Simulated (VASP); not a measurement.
Runs of VASP 6.6.1 on SbP5. The structure is that of space group P6/mmm (No. 191), or close to it. The cells are those of the table. The cell was generated, and may not be a known phase.

| task | cell | k mesh | cutoff (eV) | gap on the mesh (eV) | pressure (GPa) | relaxed volume (Å³/atom) |
| --- | --- | --- | --- | --- | --- | --- |
| single point | a = 5.833, b = 5.833, c = 4.791 Å, angles 90.0, 90.0, 120.0°, 6 atoms | 3 × 3 × 4 | 520 | none | (a) | - |
| single point | a = 4.873, b = 4.873, c = 5.151 Å, angles 90.0, 90.0, 120.0°, 6 atoms | 3 × 3 × 4 | 520 | none | -0.2 | - |
| relaxation of cell and atoms | relaxed from a = 5.833, b = 5.833, c = 4.791 Å, angles 90.0, 90.0, 120.0°, 6 atoms | 3 × 3 × 4 | 600 | none | -0.1 | 16.98 |
| single point | a = 5.040, b = 5.040, c = 4.690 Å, angles 90.0, 90.0, 120.0°, 6 atoms | 12 × 12 × 8 | 520 | none | -0.2 | - |
| relaxation of cell and atoms | relaxed from a = 4.965, b = 4.965, c = 4.870 Å, angles 90.0, 90.0, 120.0°, 6 atoms | 12 × 12 × 8 | 600 | none | 0.0 | 17.15 |

Alike in all rows: level PBE; potentials or basis VASP PAW PBE potentials, release 64 (Sb, P); no spin polarisation; smearing gaussian 0.1 eV.

Task: Fill in the values left out.

Result: (a) -13.0.

Caveats: some runs use coarse meshes; spin-orbit coupling is left out, which moves the levels of the heavy elements; the volume moved by over 15 % at a fixed basis, so the end points are rough (at least some runs).

A k mesh can miss the band edges, and the runs leave out spin-orbit coupling on Sb.

A gap of «none» marks levels without a gap at the run's occupations.

Wall time of the runs with 6 atoms in the input: PBE single point (3 runs), 11 to 96 s each; PBE cell relaxation (2 runs), 1.7 to 9.8 min each. They ran on one MPI rank of Intel Xeon 6975P-C (Granite Rapids). Launch command: `mpirun -np 1 vasp_std > vasp.out`. This isn't a like-for-like benchmark. The hosts were shared with other jobs.
